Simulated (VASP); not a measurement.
# W (Fm-3m) in VASP: further runs

Runs on W. Level: LDA. Tasks: elastic constants.

Program: VASP 6.6.1. These are calculated values, not measurements. Logs are shortened: lines on timing, memory, paths and dates and some standing lists are left out, and cuts for length are marked.

### Step 1. The cell of the first run

It takes space group Fm-3m (No. 225, cubic). The conventional cell has a = 3.916 Å, b = 3.916 Å, c = 3.916 Å, α = 90.00°, β = 90.00°, γ = 90.00°. W (site symmetry m-3m) has 12 W at 2.77 Å within 3.6 Å.

This isn't the form of W at room conditions, which is bcc.

### Step 2. Elastic constants, LDA

INCAR

```
SYSTEM = W
PREC = Accurate
ENCUT = 600
EDIFF = 1E-8
ISMEAR = -1
SIGMA = 0.15
LREAL = .FALSE.
LASPH = .TRUE.
NELM = 60
ALGO = Fast
ISIF = 3
LWAVE = .FALSE.
LCHARG = .FALSE.
GGA = CA
NBANDS = 13
IBRION = 6
NFREE = 2
POTIM = 0.015
NSW = 1
```

KPOINTS

```
Automatic mesh
0
G
  20 20 20
  0 0 0
```

POSCAR

```
W
1.0
    0.0000000000      1.9579366131      1.9579366131
    1.9579366131      0.0000000000      1.9579366131
    1.9579366131      1.9579366131      0.0000000000
W
1
Direct
    0.0000000000      0.0000000000      0.0000000000
```

Potentials or basis: VASP PAW LDA potentials, release 64 (W_sv).

The run is started by

```console
$ cat potpaw_LDA.64/W_sv/POTCAR > POTCAR
$ mpirun -np 1 vasp_std > vasp.out
```

OUTCAR:

```text
SYSTEM = W
   PREC = Accurate
   ENCUT = 600
   EDIFF = 1E-8
   ISMEAR = -1
   LREAL = .FALSE.
   LASPH = .TRUE.
   NELM = 60
   ISIF = 3
   GGA = CA
   IBRION = 6
   NFREE = 2
   POTIM = 0.015
   NSW = 1

 ion  position               nearest neighbor table
   1  0.000  0.000  0.000-

  LATTYP: Found a face centered cubic cell.
 ALAT       =     3.9158732262

  Lattice vectors:

 A1 = (   0.0000000000,   1.9579366131,   1.9579366131)
 A2 = (   1.9579366131,   0.0000000000,   1.9579366131)
 A3 = (   1.9579366131,   1.9579366131,   0.0000000000)

Analysis of symmetry for initial positions (statically):
=====================================================================
 Subroutine PRICEL returns:
 Original cell was already a primitive cell.

 Routine SETGRP: Setting up the symmetry group for a
 face centered cubic supercell.

 Subroutine GETGRP returns: Found 48 space group operations
 (whereof 48 operations were pure point group operations)
 out of a pool of 48 trial point group operations.

The static configuration has the point symmetry O_h .

Analysis of symmetry for dynamics (positions and initial velocities):
=====================================================================
 Subroutine PRICEL returns:
 Original cell was already a primitive cell.

 Routine SETGRP: Setting up the symmetry group for a
 face centered cubic supercell.

 Subroutine GETGRP returns: Found 48 space group operations
 (whereof 48 operations were pure point group operations)
 out of a pool of 48 trial point group operations.

The dynamic configuration has the point symmetry O_h .

 Subroutine INISYM returns: Found 48 space group operations
 (whereof 48 operations are pure point group operations),
 and found     1 'primitive' translations

----------------------------------------------------------------------------------------

                                     Primitive cell

  volume of cell :      15.0116

  direct lattice vectors                    reciprocal lattice vectors
     0.000000000  1.957936613  1.957936613    -0.255370882  0.255370882  0.255370882
     1.957936613  0.000000000  1.957936613     0.255370882 -0.255370882  0.255370882
     1.957936613  1.957936613  0.000000000     0.255370882  0.255370882 -0.255370882

  length of vectors
     2.768940513  2.768940513  2.768940513     0.442315343  0.442315343  0.442315343

  position of ions in fractional coordinates (direct lattice)
     0.000000000  0.000000000  0.000000000

  ion indices of the primitive-cell ions
   primitive index   ion index
                 1           1

----------------------------------------------------------------------------------------

 KPOINTS: Automatic mesh

Automatic generation of k-mesh.
 Grid dimensions read from file:
 generate k-points for:   20   20   20

 Generating k-lattice:

  Cartesian coordinates                     Fractional coordinates (reciprocal lattice)
    -0.012768544  0.012768544  0.012768544     0.050000000  0.000000000  0.000000000
     0.012768544 -0.012768544  0.012768544     0.000000000  0.050000000  0.000000000
     0.012768544  0.012768544 -0.012768544     0.000000000  0.000000000  0.050000000

  Length of vectors
     0.022115767  0.022115767  0.022115767

  Shift w.r.t. Gamma in fractional coordinates (k-lattice)
     0.000000000  0.000000000  0.000000000

 Subroutine IBZKPT returns following result:
 ===========================================

 Found    256 irreducible k-points:

 Following reciprocal coordinates:
            Coordinates               Weight
  0.000000  0.000000  0.000000      1.000000
  0.050000  0.000000  0.000000      8.000000
  0.100000  0.000000  0.000000      8.000000
  0.150000  0.000000  0.000000      8.000000
  0.200000  0.000000  0.000000      8.000000
  0.250000  0.000000  0.000000      8.000000
[... 16 lines left out ...]
 -0.400000  0.050000  0.000000     24.000000
 -0.350000  0.050000  0.000000     24.000000
 [... further k-points ...]
   k-points           NKPTS =    256   k-points in BZ     NKDIM =    256   number of bands    NBANDS=     13
   number of dos      NEDOS =    301   number of ions     NIONS =      1
   total plane-waves  NPLWV =  13824
   dimension x,y,z NGX =    24 NGY =   24 NGZ =   24
   dimension x,y,z NGXF=    48 NGYF=   48 NGZF=   48
   ions per type =               1
   NGX,Y,Z   is equivalent  to a cutoff of  14.41, 14.41, 14.41 a.u.
   NGXF,Y,Z  is equivalent  to a cutoff of  28.82, 28.82, 28.82 a.u.
 SYSTEM =  W
   PREC   = accura    normal or accurate (medium, high low for compatibility)
[... 30 lines left out ...]
  Fermi-wavevector in a.u.,A,eV,Ry     =   1.599468  3.022556 34.807755  2.558298
  Thomas-Fermi vector in A             =   2.696756
   LORBIT       =      0    0 simple, 1 ext, 2 COOP (PROOUT), +10 PAW based schemes
   GGA     = CA    functional components
   LHFCALC =     F    Hartree Fock is set to
   AEXX    =    0.0000 exact exchange contribution
   IVDW    =     0    specifies the selected vdW correction
   LEPSILON=     F    determine dielectric tensor
   LRPA    =     F    only Hartree local field effects (RPA)
 finite differences with symmetry
 non-spin polarized calculation
 RMM-DIIS sequential band-by-band and
  energy-cutoff  :      600.00
  volume of cell :       15.01
 maximum number of plane-waves:       531
 NGX is ok and might be reduce to    24
   NGX = 11   NGY = 11   NGZ = 11

--------------------------------------- Ionic step        1  -------------------------------------------

 number of electron      14.0000001 magnetization

 Free energy of the ion-electron system (eV)
  ---------------------------------------------------
  ext. energy  EPLUGINS =         0.00000000
  ---------------------------------------------------
  free energy    TOTEN  =       -13.61427044 eV

  energy without entropy =      -13.53526371  energy(sigma->0) =      -13.57476708

------------------------ aborting loop because EDIFF is reached ----------------------------------------

  FORCE on cell =-STRESS in cart. coord.  units (eV):
  Direction    XX          YY          ZZ          XY          YZ          ZX
  --------------------------------------------------------------------------------------
  -------------------------------------------------------------------------------------
  Total        1.6195800      1.6195800      1.6195800      0.0000000     -0.0000000     -0.0000000
  in kB      172.8570555    172.8570555    172.8570555      0.0000000     -0.0000000     -0.0000000
  external PRESSURE =     172.8570555 kB  Pullay stress =       0.0000000 kB
[... 86 lines left out ...]
  FREE ENERGIE OF THE ION-ELECTRON SYSTEM (eV)
  ---------------------------------------------------
  free  energy   TOTEN  =       -13.5879903325 eV

  energy  without entropy=      -13.5111557103  energy(sigma->0) =      -13.54957302

[... ionic steps 4 to 12 ...]

--------------------------------------- Ionic step       13  -------------------------------------------

 number of electron      14.0000001 magnetization

------------------------ aborting loop because EDIFF is reached ----------------------------------------
[... 65 lines left out ...]
--------------------------------------- Ionic step       15  -------------------------------------------

 number of electron      14.0000000 magnetization

 Free energy of the ion-electron system (eV)
  ---------------------------------------------------
  ext. energy  EPLUGINS =         0.00000000
  ---------------------------------------------------
  free energy    TOTEN  =       -13.61427044 eV

  energy without entropy =      -13.53526371  energy(sigma->0) =      -13.57476707

 E-fermi :  11.6565     XC(G=0): -14.1245

 val. band max:       11.6381598630   @ k =  -0.4500   0.3500   0.0500
 cond. band min:      11.6893469816   @ k =  -0.4000   0.1500   0.0500
 fundamental gap:      0.0511871185
 Fermi energy:        11.6564891401

 k-point     1 :       0.0000    0.0000    0.0000
  band No.  band energies     occupation
      1     -61.4307      2.00000
      2     -25.1698      2.00000
      3     -25.1698      2.00000
      4     -25.1698      2.00000
      5       2.2851      2.00000
      6      10.9290      1.98446
      7      10.9290      1.98446
      8      10.9290      1.98446
      9      14.4417      0.00000
     10      14.4417      0.00000
     11      24.6008      0.00000
     12      30.2067      0.00000
     13      30.2067      0.00000
[... 354 lines left out ...]
  band No.  band energies     occupation
      1     -61.2923      2.00000
      2     -26.4890      2.00000
      3     -25.3870      2.00000
      4     -25.3331      2.00000
      5       5.6185      2.00000
      6      10.8210      1.99241
      7      11.0021      1.97484
      8      11.0157      1.97247
      9      15.6685      0.00000
     10      16.6924      0.00000
     11      23.7588      0.00000
     12      27.4416      0.00000
     13      32.9215      0.00000

 [... further k-points ...]

------------------------ aborting loop because EDIFF is reached ----------------------------------------

  FORCE on cell =-STRESS in cart. coord.  units (eV):
  Direction    XX          YY          ZZ          XY          YZ          ZX
  --------------------------------------------------------------------------------------
  -------------------------------------------------------------------------------------
  Total        1.6197264      1.6197264      1.6197264     -0.0000000      0.0000000      0.0000000
  in kB      172.8726820    172.8726820    172.8726820     -0.0000000      0.0000000      0.0000000
  external PRESSURE =     172.8726820 kB  Pullay stress =       0.0000000 kB
[... 16 lines left out ...]
  FREE ENERGIE OF THE ION-ELECTRON SYSTEM (eV)
  ---------------------------------------------------
  free  energy   TOTEN  =       -13.6142704370 eV

  energy  without entropy=      -13.5352637123  energy(sigma->0) =      -13.57476707

 INTERNAL STRAIN TENSORS FROM STRAINED CELLS
 ============================================

 INTERNAL STRAIN TENSOR FOR ION    1 for displacements in x,y,z  (eV/Angst):
          X           Y           Z          XY          YZ          ZX
  --------------------------------------------------------------------------------
  x    -0.00000     0.00000    -0.00000     0.00000     0.00000     0.00000
  y     0.00000    -0.00000     0.00000     0.00000     0.00000     0.00000
  z     0.00000     0.00000     0.00000     0.00000    -0.00000     0.00000

 INTERNAL STRAIN TENSORS FROM DISPLACED ATOMS
 ============================================

 INTERNAL STRAIN TENSOR FOR ION    1 for displacements in x,y,z  (eV/Angst):
          X           Y           Z          XY          YZ          ZX
  --------------------------------------------------------------------------------
  x     0.00000     0.00000     0.00000     0.00000     0.00000     0.00000
  y     0.00000     0.00000     0.00000     0.00000     0.00000     0.00000
  z     0.00000     0.00000     0.00000     0.00000     0.00000     0.00000

 Eigenvectors and eigenvalues of the dynamical matrix
 ----------------------------------------------------

   1 f/i=    0.000000 THz     0.000000 2PiTHz    0.000000 cm-1     0.000000 meV
             X         Y         Z           dx          dy          dz
      0.000000  0.000000  0.000000     0.397348    0.917668    0.000000

   2 f/i=    0.000000 THz     0.000000 2PiTHz    0.000000 cm-1     0.000000 meV
             X         Y         Z           dx          dy          dz
      0.000000  0.000000  0.000000    -0.917668    0.397348    0.000000

   3 f/i=    0.000000 THz     0.000000 2PiTHz    0.000000 cm-1     0.000000 meV
             X         Y         Z           dx          dy          dz
      0.000000  0.000000  0.000000     0.000000    0.000000    1.000000

--------------------------------------------------------------------------------------------------------

 ELASTIC MODULI CONTR FROM IONIC RELAXATION (kBar)
 Direction    XX          YY          ZZ          XY          YZ          ZX
 --------------------------------------------------------------------------------
 XX           0.0000      0.0000      0.0000      0.0000      0.0000      0.0000
 YY           0.0000      0.0000      0.0000      0.0000      0.0000      0.0000
 ZZ           0.0000      0.0000      0.0000      0.0000      0.0000      0.0000
 XY           0.0000      0.0000      0.0000      0.0000      0.0000      0.0000
 YZ           0.0000      0.0000      0.0000      0.0000      0.0000      0.0000
 ZX           0.0000      0.0000      0.0000      0.0000      0.0000      0.0000
 --------------------------------------------------------------------------------

 TOTAL ELASTIC MODULI (kBar)
 Direction    XX          YY          ZZ          XY          YZ          ZX
 --------------------------------------------------------------------------------
 XX        1717.3514   4550.4428   4550.4428      0.0000     -0.0000      0.0000
 YY        4550.4428   1717.3514   4550.4428      0.0000      0.0000     -0.0000
 ZZ        4550.4428   4550.4428   1717.3514      0.0000     -0.0000      0.0000
 XY           0.0000      0.0000      0.0000   -525.9000      0.0000     -0.0000
 YZ          -0.0000      0.0000     -0.0000      0.0000   -525.9000     -0.0000
 ZX           0.0000     -0.0000      0.0000     -0.0000     -0.0000   -525.9000
 --------------------------------------------------------------------------------
```

Run time: 34 min. Hardware: 1 thread of AMD EPYC 7R13, shared host; peak memory 0.91 GiB.

What came out:

- Elastic constants C11, C12, C44: 189, 472, -53 GPa
- Voigt bulk modulus: 378 GPa

Elastic tensor in Voigt notation (GPa, in the Cartesian axes of the cell as first typed):
```
189 472 472   0   0   0
472 189 472   0   0   0
472 472 189   0   0   0
  0   0   0 -53   0   0
  0   0   0   0 -53   0
  0   0   0   0   0 -53
```

Clamped-ion elastic tensor (GPa):
```
189 472 472   0   0   0
472 189 472   0   0   0
472 472 189   0   0   0
  0   0   0 -53   0   0
  0   0   0   0 -53   0
  0   0   0   0   0 -53
```

On the elastic constants: the cell is under a pressure of 17.3 GPa, the mean of the first three numbers on OUTCAR's first "in kB" line. With IBRION = 6, VASP's tables follow a convention in which the nine constants of the upper-left block (C11, C12, …, C33) lack the cell's pressure, while stability, moduli and sound speeds follow from the slopes of stress against strain, which include it. So 17.3 GPa was added to those nine, and the others, such as C44, are unchanged. That makes C11 189 GPa in place of 172, and the Voigt bulk modulus 378 GPa in place of 361. The table in the OUTCAR excerpt is as VASP printed it.

Caveat: the cell is under stress, which shifts elastic constants; the elastic tensor has a negative eigenvalue, so either the cell is unstable as it stands or the mesh is too thin; spin-orbit coupling is left out, which moves the levels of the heavy elements.

(Continued in part 2 of 2.)
